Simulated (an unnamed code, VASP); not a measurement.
## Li7As: VASP beside the unnamed code

INCAR

```
PREC = Accurate ; ENCUT = 600
EDIFF = 1E-7 ; ISMEAR = 0
SIGMA = 0.1 ; LREAL = False
LASPH = True ; NELM = 60
ALGO = Normal ; ISIF = 3
LWAVE = False ; LCHARG = False
GGA = PE ; IBRION = 2
NSW = 90 ; EDIFFG = -0.04
```

Contents of KPOINTS:

```
regular mesh
0
Gamma
  4 4 4
```

The input POSCAR:

```
Li7As
1.0
    0.0000000000      3.6913451800      3.6913451800
    3.6913451800      0.0000000000      3.6913451800
    3.6913451800      3.6913451800      0.0000000000
Li As
7 1
Direct
    0.5000000000      0.0000000000      0.0000000000
    0.0000000000      0.5000000000      0.5000000000
    0.0000000000      0.5000000000      0.0000000000
    0.5000000000      0.0000000000      0.5000000000
    0.0000000000      0.0000000000      0.5000000000
    0.5000000000      0.5000000000      0.0000000000
    0.0000000000      0.0000000000      0.0000000000
    0.5000000000      0.5000000000      0.5000000000
```

Input for the unnamed code:

```yaml
crystal:
  lattice:
    - [0.0, 3.69134518, 3.69134518]
    - [3.69134518, 0.0, 3.69134518]
    - [3.69134518, 3.69134518, 0.0]
  atoms:
    - { symbol: Li, position: [0.5, 0.0, 0.0] }
    - { symbol: Li, position: [0.0, 0.5, 0.5] }
    - { symbol: Li, position: [0.0, 0.5, 0.0] }
    - { symbol: Li, position: [0.5, 0.0, 0.5] }
    - { symbol: Li, position: [0.0, 0.0, 0.5] }
    - { symbol: Li, position: [0.5, 0.5, 0.0] }
    - { symbol: Li, position: [0.0, 0.0, 0.0] }
    - { symbol: As, position: [0.5, 0.5, 0.5] }
basis:
  ecutwfc: 420
kpoints:
  mp_grid: { grid: [4, 4, 4] }
hamiltonian:
  xc: pbe
scf:
  occupations: { method: gaussian, width: 0.1 }
  lower_state_search: "off"
output:
  forces: true
  stress: true
  eigenvalues: true
relax:
  adjacent_minimum: "off"
  f_tol: 0.04
  max_steps: 70
  cell: { stress_tol: 0.4 }
```

Alike in both runs: task relaxation of cell and atoms; functional PBE; k mesh 4 × 4 × 4; occupations gaussian, width 0.1 eV; no spin polarisation.

|  | VASP | unnamed code |
| --- | --- | --- |
| version | VASP 6.6.1 | unnamed code |
| potentials or method | VASP PAW PBE potentials, release 64 (Li_sv, As) | scalar-relativistic, plane waves, PAW |
| plane-wave cutoff (eV) | 600 | 420 |
| valence electrons in the cell | 26 | 36 |

The unnamed code gave:

* gap on the k mesh at the Fermi level, each at its own relaxed structure (eV): none
* relaxed volume (Å³/atom): 17.20
* relaxed length of the cell vector where the two differ most in proportion (Å): 5.794

Question: What did VASP give for the same quantities?

Answer: gap on the k mesh at the Fermi level, each at its own relaxed structure (eV): none; relaxed volume (Å³/atom): 17.11; relaxed length of the cell vector where the two differ most in proportion (Å): 5.785.

A gap of «none» marks a metal or a gap that the smearing closes. VASP's potentials hold 26 valence electrons a cell and the unnamed code's 36, so a difference there can come from the potentials and not from the codes.

The k mesh is coarse, so the values compare programs but aren't converged. Noted on VASP's run: the cutoff is under 1.25 times that of the potentials, so the pressure is a little rough; the volume moved by over 15 %.

Cost of the runs:

- unnamed code: 8.8 s of wall time on 1 thread of an Arm Neoverse V2, started by `dft run input.yaml --threads 1 --pin off --max-ram 2048MiB --backend cpu --events-out ev --progress --plain --runs-dir out`.

Each run was timed once on a shared host, so it is rough. The unnamed code's time covers its whole relaxation, of 5 steps. The unnamed code was a development build. These times show the scale of the cost.
